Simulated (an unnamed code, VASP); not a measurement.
One calculation of BaTiO3, two programs

```
CELL_PARAMETERS angstrom
4.01945 0.00000 0.00000
0.00000 4.01945 0.00000
0.00000 0.00000 4.01945
ATOMIC_POSITIONS crystal
Ba 0.00000 0.00000 0.00000
O 0.50000 0.50000 0.00000
O 0.00000 0.50000 0.50000
O 0.50000 0.00000 0.50000
Ti 0.50000 0.50000 0.50000
```

Alike in both runs: task single point; functional PBE; k mesh 4 × 4 × 4; occupations gaussian, width 0.1 eV; no spin polarisation.

```csv
,VASP,unnamed code
version,VASP 6.6.1,unnamed code
potentials or method,"VASP PAW PBE potentials, release 64 (Ba_sv, O, Ti_sv)","scalar-relativistic, plane waves, PAW"
plane-wave cutoff (eV),600,420
valence electrons in the cell,40,40
```

|  | VASP | unnamed code | unnamed code less VASP |
| --- | --- | --- | --- |
| gap on the k mesh at the Fermi level (eV) | 1.70 | 1.77 | +0.067 |
| least direct gap on the mesh (eV) | 1.86 | 1.88 | +0.024 |
| pressure (GPa) | 1.6 | 0.0 | -1.53 |

The functional is the same, so the differences come from potentials, cutoffs and numerics.

Neither program's run includes spin-orbit coupling.

Time and hardware:

|  | VASP | unnamed code |
| --- | --- | --- |
| wall time | not given | 0.77 s |
| run on | 1 core | 4 threads |
| processor | Intel Xeon 8259CL | Intel Xeon Platinum 8259CL (Skylake/Cascade Lake) |
| launch command | `mpirun -np 1 vasp_std > vasp.out` | `dft run input.yaml --threads 4 --pin off --max-ram 12288MiB --backend cpu --events-out ev --progress --plain --runs-dir out` |

Each time is that of a single run on a host shared with other jobs, which can slow it. A run may also have computed things that aren't shown. The unnamed code was a development build. These times show the scale of the cost.
